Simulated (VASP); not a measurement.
A run of VASP 6.6.1:

The input INCAR:

```
  ALGO = Fast
  EDIFF = 1E-7
  ENCUT = 520
  GGA = PE
  ISIF = 2
  ISMEAR = 0
  LASPH = True
  LCHARG = False
  LREAL = False
  LWAVE = False
  NBANDS = 75
  NELM = 100
  PREC = Accurate
  SIGMA = 0.1
```

KPOINTS

```
k-points
0
Gamma
  4 4 2
```

POSCAR

```
In5AgSe8
1.0
    5.9049188671      0.0000000000      0.0000000000
    0.0000000000      5.9049188671      0.0000000000
    0.0000000000      0.0000000000     12.0783839437
In Ag Se
5 1 8
Direct
    0.0000000000      0.5000000000      0.2534868087
    0.5000000000      0.0000000000      0.7465131913
    0.0000000000      0.5000000000      0.7465131913
    0.5000000000      0.0000000000      0.2534868087
    0.5000000000      0.5000000000      0.0000000000
    0.0000000000      0.0000000000      0.5000000000
    0.2285391412      0.2285391412      0.1127753399
    0.2285391412      0.7714608588      0.8872246601
    0.7714608588      0.7714608588      0.1127753399
    0.7714608588      0.2285391412      0.8872246601
    0.7294767252      0.7294767252      0.6191473479
    0.7294767252      0.2705232748      0.3808526521
    0.2705232748      0.2705232748      0.6191473479
    0.2705232748      0.7294767252      0.3808526521
```

Potentials or basis: VASP PAW PBE potentials, release 64 (In_d, Ag, Se).

Command:

```bash
$ cat potpaw_PBE.64/In_d/POTCAR potpaw_PBE.64/Ag/POTCAR potpaw_PBE.64/Se/POTCAR > POTCAR
$ mpirun -np 1 vasp_std > vasp.out
```

Hardware: 1 thread of Intel(R) Xeon(R) Platinum 8488C (Sapphire Rapids) (shared host).

Task: How long does it take, and how much memory?

Result: Run time: 9.5 min on 1 thread of Intel(R) Xeon(R) Platinum 8488C (Sapphire Rapids) (shared host), peak memory 0.65 GiB. Counts: scf iterations 23, k points 12.
